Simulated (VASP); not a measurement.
# Ge (R-3m) in VASP: relaxation of the atoms with HSE06

Aim: the relaxation of the atoms of Ge with HSE06.

All numbers are computed with VASP 6.6.1; they aren't measurements. Logs are shortened: lines on timing, memory, paths and dates and some standing lists are left out, and cuts for length are marked.

### Step 1. The cell of the first run

Symmetry: R-3m, No. 166, trigonal system. The conventional cell has a = 4.121 Å, b = 4.121 Å, c = 10.094 Å, α = 90.00°, β = 90.00°, γ = 120.00°. Within 3.3 Å of Ge (site symmetry 3m) lie 4 Ge at 2.51 to 2.58 Å.

### Step 2. Relaxation of the atoms, HSE06

File POSCAR:

```
Ge
1.0
    0.0000000000      2.9138700000      2.9138700000
    2.9138700000      0.0000000000      2.9138700000
    2.9138700000      2.9138700000      0.0000000000
Ge
2
Direct
    0.0000000000      0.0000000000      0.0000000000
    0.2551477900      0.2551477900      0.2551477900
```

File INCAR.step1:

```
SYSTEM = Ge
ALGO = Normal ; EDIFF = 1E-5
EDIFFG = -0.01 ; ENCUT = 450
GGA = PE ; GGA_COMPAT = .FALSE.
IBRION = 2 ; ISMEAR = -1
LASPH = .TRUE. ; LCHARG = .FALSE.
LREAL = .FALSE. ; LWAVE = .TRUE.
NBANDS = 21 ; NELM = 120
NELMIN = 4 ; NSW = 100
PREC = Accurate ; SIGMA = 0.1
```

File INCAR.step2:

```
SYSTEM = Ge
ALGO = Normal ; EDIFF = 1E-7
EDIFFG = -0.01 ; ENCUT = 450
GGA = PE ; GGA_COMPAT = .FALSE.
HFSCREEN = 0.2079 ; IBRION = 2
ISIF = 2 ; ISMEAR = -1
ISTART = 1 ; LASPH = .TRUE.
LCHARG = .FALSE. ; LHFCALC = .TRUE.
LREAL = .FALSE. ; LWAVE = .FALSE.
NELM = 120 ; NELMIN = 4
NSW = 80 ; PREC = Accurate
PRECFOCK = Normal ; SIGMA = 0.1
```

File KPOINTS:

```
k-points
0
G
  2 2 2
  0 0 0
```

Potentials or basis: VASP PAW PBE potentials, release 64 (Ge_d).

Started as:

```bash
> cat potpaw_PBE.64/Ge_d/POTCAR > POTCAR
> cp INCAR.step1 INCAR
> mpirun -np 1 vasp_std > vasp.out
> cp INCAR.step2 INCAR
> mpirun -np 1 vasp_std > vasp.out
```

OUTCAR:

```text
SYSTEM = Ge
   EDIFF = 1E-7
   EDIFFG = -0.01
   ENCUT = 450
   GGA = PE
   HFSCREEN = 0.2079
   IBRION = 2
   ISIF = 2
   ISMEAR = -1
   ISTART = 1
   LASPH = .TRUE.
   LHFCALC = .TRUE.
   LREAL = .FALSE.
   NELM = 120
   NELMIN = 4
   NSW = 80
   PREC = Accurate
   PRECFOCK = Normal

 ion  position               nearest neighbor table
   1  0.000  0.000  0.000-   2 2.51   2 2.51   2 2.51   2 2.58
   2  0.255  0.255  0.255-   1 2.51   1 2.51   1 2.51   1 2.58

  LATTYP: Found a face centered cubic cell.
 ALAT       =     5.8277400000

  Lattice vectors:

 A1 = (   0.0000000000,   2.9138700000,   2.9138700000)
 A2 = (   2.9138700000,   0.0000000000,   2.9138700000)
 A3 = (   2.9138700000,   2.9138700000,   0.0000000000)

Analysis of symmetry for initial positions (statically):
=====================================================================
 Subroutine PRICEL returns:
 Original cell was already a primitive cell.

 Routine SETGRP: Setting up the symmetry group for a
 face centered cubic supercell.

 Subroutine GETGRP returns: Found 12 space group operations
 (whereof  6 operations were pure point group operations)
 out of a pool of 48 trial point group operations.

The static configuration has the point symmetry C_3v.
 The point group associated with its full space group is D_3d.

Analysis of symmetry for dynamics (positions and initial velocities):
=====================================================================
 Subroutine PRICEL returns:
 Original cell was already a primitive cell.

 Routine SETGRP: Setting up the symmetry group for a
 face centered cubic supercell.

 Subroutine GETGRP returns: Found 12 space group operations
 (whereof  6 operations were pure point group operations)
 out of a pool of 48 trial point group operations.

The dynamic configuration has the point symmetry C_3v.
 The point group associated with its full space group is D_3d.

 Subroutine INISYM returns: Found 12 space group operations
 (whereof  6 operations are pure point group operations),
 and found     1 'primitive' translations

----------------------------------------------------------------------------------------

                                     Primitive cell

  volume of cell :      49.4812

  direct lattice vectors                    reciprocal lattice vectors
     0.000000000  2.913870000  2.913870000    -0.171593105  0.171593105  0.171593105
     2.913870000  0.000000000  2.913870000     0.171593105 -0.171593105  0.171593105
     2.913870000  2.913870000  0.000000000     0.171593105  0.171593105 -0.171593105

  length of vectors
     4.120834473  4.120834473  4.120834473     0.297207976  0.297207976  0.297207976

  position of ions in fractional coordinates (direct lattice)
     0.000000000  0.000000000  0.000000000
     0.255147790  0.255147790  0.255147790

  ion indices of the primitive-cell ions
   primitive index   ion index
                 1           1
                 2           2

----------------------------------------------------------------------------------------

 KPOINTS: k-points

Automatic generation of k-mesh.
 Grid dimensions read from file:
 generate k-points for:    2    2    2

 Generating k-lattice:

  Cartesian coordinates                     Fractional coordinates (reciprocal lattice)
    -0.085796552  0.085796552  0.085796552     0.500000000  0.000000000  0.000000000
     0.085796552 -0.085796552  0.085796552     0.000000000  0.500000000  0.000000000
     0.085796552  0.085796552 -0.085796552     0.000000000  0.000000000  0.500000000

  Length of vectors
     0.148603988  0.148603988  0.148603988

  Shift w.r.t. Gamma in fractional coordinates (k-lattice)
[... 40 lines left out ...]
   TEBEG  =    0.0;   TEEND  =   0.0 temperature during run
   PSTRESS=    0.0 pullay stress
   NELECT =      28.0000    total number of electrons
   NUPDOWN=      -1.0000    fix difference up-down
   EMIN   =  10.00;   EMAX   =-10.00  energy-range for DOS
   EFERMI =   0.00;   METHOD = LEGACY
   ISMEAR =    -1;   SIGMA  =   0.10  broadening in eV -4-tet -1-fermi 0-gaus
   EFERMI_NEDOS =   21; number of points for ismear=-14 and -15
   IALGO  =     38    algorithm
   IMIX   =      1    mixing-type and parameters
     AMIX     =   0.40;   BMIX     =  1.00
     AMIX_MAG =   1.60;   BMIX_MAG =  1.00
  volume/ion in A,a.u.               =      24.74       166.96
  Fermi-wavevector in a.u.,A,eV,Ry     =   1.354089  2.558858 24.947072  1.833558
  Thomas-Fermi vector in A             =   2.481290
   LORBIT       =      0    0 simple, 1 ext, 2 COOP (PROOUT), +10 PAW based schemes
   GGA     = PE    functional components
   LHFCALC =     T    Hartree Fock is set to
   PRECFOCK=normal    Normal, Fast or Accurate (Low or Medium for compatibility)
   ENCUT4O =  -1.0   cutoff for four orbital integrals eV
   NKREDX  =     1    reduce k-point grid by
   NKREDY  =     1    reduce k-point grid by
   NKREDZ  =     1    reduce k-point grid by
   AEXX    =    0.2500 exact exchange contribution
   HFSCREEN=    0.2079 screening length (either q_TF or 0.3 A-1)
   HFSCREENC=   0.2079 screening length for correlation (either q_TF or 0.3 A-1)
   ENCUTFOCK=  -1.0 apply spherical cutoff to Coloumb kernel
   IVDW    =     0    specifies the selected vdW correction
   LEPSILON=     F    determine dielectric tensor
   LRPA    =     F    only Hartree local field effects (RPA)
 conjugate gradient relaxation of ions
 non-spin polarized calculation
  energy-cutoff  :      450.00
  volume of cell :       49.48
 maximum number of plane-waves:      1090
 NGX is ok and might be reduce to    30

--------------------------------------- Ionic step        1  -------------------------------------------

 number of electron      27.9999985 magnetization

 Free energy of the ion-electron system (eV)
  ---------------------------------------------------
  ext. energy  EPLUGINS =         0.00000000
  ---------------------------------------------------
  free energy    TOTEN  =        -8.11628491 eV

  energy without entropy =       -8.10310666  energy(sigma->0) =       -8.10969578

------------------------ aborting loop because EDIFF is reached ----------------------------------------

  FORCE on cell =-STRESS in cart. coord.  units (eV):
  Direction    XX          YY          ZZ          XY          YZ          ZX
  --------------------------------------------------------------------------------------
  -------------------------------------------------------------------------------------
  Total        1.9329193      1.9329193      1.9329193     -0.2405594     -0.2405594     -0.2405594
  in kB       62.5869516     62.5869516     62.5869516     -7.7891909     -7.7891909     -7.7891909
  external PRESSURE =      62.5869516 kB  Pullay stress =       0.0000000 kB

 VOLUME and BASIS-vectors are now :
 -----------------------------------------------------------------------------
  energy-cutoff  :      450.00
  volume of cell :       49.48
      direct lattice vectors                 reciprocal lattice vectors
     0.000000000  2.913870000  2.913870000    -0.171593105  0.171593105  0.171593105
     2.913870000  0.000000000  2.913870000     0.171593105 -0.171593105  0.171593105
     2.913870000  2.913870000  0.000000000     0.171593105  0.171593105 -0.171593105

 POSITION                                       TOTAL-FORCE (eV/Angst)
 -----------------------------------------------------------------------------------
      0.00000      0.00000      0.00000        -0.377166     -0.377166     -0.377166
      1.48693      1.48693      1.48693         0.377166      0.377166      0.377166
 -----------------------------------------------------------------------------------
    total drift:                               -0.000043     -0.000044     -0.000045

  FREE ENERGIE OF THE ION-ELECTRON SYSTEM (eV)
  ---------------------------------------------------
  free  energy   TOTEN  =        -8.1162849073 eV

  energy  without entropy=       -8.1031066591  energy(sigma->0) =       -8.10969578

--------------------------------------- Ionic step        2  -------------------------------------------

 number of electron      28.0000014 magnetization

 Free energy of the ion-electron system (eV)
  ---------------------------------------------------
  ext. energy  EPLUGINS =         0.00000000
  ---------------------------------------------------
  free energy    TOTEN  =        -8.13684896 eV

  energy without entropy =       -8.12474077  energy(sigma->0) =       -8.13079487

 E-fermi :   4.1854     XC(G=0):  -7.7147

 val. band max:        3.8867830631   @ k =   0.0000   0.0000   0.0000
 cond. band min:       4.4755653975   @ k =   0.5000   0.5000   0.5000
 fundamental gap:      0.5887823345
 Fermi energy:         4.1853812633

 k-point     1 :       0.0000    0.0000    0.0000
  band No.  band energies     occupation
      1     -23.5432      2.00000
      2     -23.5128      2.00000
      3     -23.5128      2.00000
      4     -23.4970      2.00000
      5     -23.4970      2.00000
      6     -23.3679      2.00000
[... 61 lines left out ...]
      5     -23.4267      2.00000
      6     -23.3891      2.00000
[... 10 lines left out ...]
     17      13.9897      0.00000
     18      14.2525      0.00000

------------------------ aborting loop because EDIFF is reached ----------------------------------------

  FORCE on cell =-STRESS in cart. coord.  units (eV):
  Direction    XX          YY          ZZ          XY          YZ          ZX
  --------------------------------------------------------------------------------------
  -------------------------------------------------------------------------------------
  Total        1.9280225      1.9280225      1.9280225     -0.5713200     -0.5713200     -0.5713200
  in kB       62.4283964     62.4283964     62.4283964    -18.4990540    -18.4990540    -18.4990540
  external PRESSURE =      62.4283964 kB  Pullay stress =       0.0000000 kB

 VOLUME and BASIS-vectors are now :
 -----------------------------------------------------------------------------
  energy-cutoff  :      450.00
  volume of cell :       49.48
      direct lattice vectors                 reciprocal lattice vectors
     0.000000000  2.913870000  2.913870000    -0.171593105  0.171593105  0.171593105
     2.913870000  0.000000000  2.913870000     0.171593105 -0.171593105  0.171593105
     2.913870000  2.913870000  0.000000000     0.171593105  0.171593105 -0.171593105

 POSITION                                       TOTAL-FORCE (eV/Angst)
 -----------------------------------------------------------------------------------
      5.80954      5.80954      5.80954         0.004002      0.004002      0.004002
      1.50513      1.50513      1.50513        -0.004002     -0.004002     -0.004002
 -----------------------------------------------------------------------------------
    total drift:                                0.000030      0.000029      0.000030

  FREE ENERGIE OF THE ION-ELECTRON SYSTEM (eV)
  ---------------------------------------------------
  free  energy   TOTEN  =        -8.1368489630 eV

  energy  without entropy=       -8.1247407686  energy(sigma->0) =       -8.13079487

 reached required accuracy - stopping structural energy minimisation
```

It took 3.5 min on 1 thread of Intel Xeon 8481C, shared host; peak memory 0.27 GiB.

Results:

```
Free energy                  : -8.1368 eV
Energy gained by relaxing    : 10.3 meV/atom
Ionic steps                  : 2
Pressure after relaxing      : 6.2 GPa
Largest force after relaxing : 0.007 eV/Å
Band gap on the k mesh       : 0.59 eV (least direct gap 1.07 eV)
```

Forces on the atoms (eV/Å):
```
Ge   0.004  0.004  0.004
Ge  -0.004 -0.004 -0.004
```

Stress tensor (GPa, compression positive):
```
 6.24 -1.85 -1.85
-1.85  6.24 -1.85
-1.85 -1.85  6.24
```

The path:
```
step  energy change (eV)  largest force (eV/Å)  pressure (GPa)
   1              0.0000                0.6533            6.26
   2             -0.0206                0.0069            6.24
```

Final structure:
```
CELL_PARAMETERS angstrom
0.00000 2.91387 2.91387
2.91387 0.00000 2.91387
2.91387 2.91387 0.00000
ATOMIC_POSITIONS crystal
Ge 0.99688 0.99688 0.99688
Ge 0.25827 0.25827 0.25827
```

Levels at points of the mesh, in eV from the valence-band top:
```
           k point  band 10  band 11  band 12  band 13  band 14  band 15  band 16  band 17  band 18
(0.00, 0.00, 0.00)   -27.19   -13.09    -0.25    -0.25     0.00     1.07     2.98     3.63     3.63
(0.50, 0.00, 0.00)   -27.14   -10.95    -7.78    -1.58    -0.93     0.97     4.25     5.03     8.12
(0.50, 0.50, 0.50)   -27.18   -11.18    -7.10    -1.41    -1.41     0.59     4.52     4.52     7.98
(0.50, 0.50, 0.00)   -27.14    -9.31    -8.94    -3.01    -2.78     1.55     1.80    10.10    10.37
```

Caveat: the k points lie up to 0.93 Å⁻¹ apart, too coarse for converged energies, forces and pressures; the PAW data sets were made with another functional, which shifts forces and pressure a little. A k mesh can miss the band edges.
